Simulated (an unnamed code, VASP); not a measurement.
One calculation of RhPb3, two programs

```
Rh Pb
1.0
     4.66779    0.00000    0.00000
     0.00000    4.66779    0.00000
     0.00000    0.00000    4.66779
Rh Pb
1 3
Direct
  0.00000 0.00000 0.00000
  0.00000 0.50000 0.50000
  0.50000 0.00000 0.50000
  0.50000 0.50000 0.00000
```

Alike in both runs: functional PBE; k mesh 10 × 10 × 10; occupations gaussian, width 0.1 eV; no spin polarisation.

The unnamed code relaxed the structure, and its values are those at the end. VASP's run is a single point on that final structure, the one shown.

|  | VASP | unnamed code |
| --- | --- | --- |
| version | VASP 6.6.1 | unnamed code |
| potentials or method | VASP PAW PBE potentials, release 64 (Rh_pv, Pb_d) | scalar-relativistic, plane waves, PAW |
| plane-wave cutoff (eV) | 520 | 420 |
| valence electrons in the cell | 57 | 59 |

```tsv
	VASP	unnamed code	unnamed code less VASP
gap on the k mesh at the Fermi level (eV)	none	none	-
pressure (GPa)	0.0	0.0	+0.03
```

A gap of «none» marks a metal or a gap that the smearing closes. The functional is the same, so the differences come from potentials, cutoffs and numerics. VASP's potentials hold 57 valence electrons a cell and the unnamed code's 59, so a difference there can come from the potentials and not from the codes.

Neither program's run includes spin-orbit coupling.

Time and hardware:

|  | unnamed code | VASP |
| --- | --- | --- |
| wall time | 43 s | not given |
| run on | 1 thread | 1 core |
| processor | Intel Xeon Platinum 8375C (Ice Lake) | Intel Xeon Platinum 8259CL (Skylake/Cascade Lake) |
| launch command | `dft run input.yaml --threads 1 --pin off --max-ram 2560MiB --backend cpu --events-out ev --progress --plain --runs-dir out` | `mpirun -np 1 vasp_std > vasp.out` |

Each time is that of a single run on a shared host, so it is rough. The unnamed code's time covers its whole relaxation, of 4 steps. The unnamed code was a development build. These times show the scale of the cost.
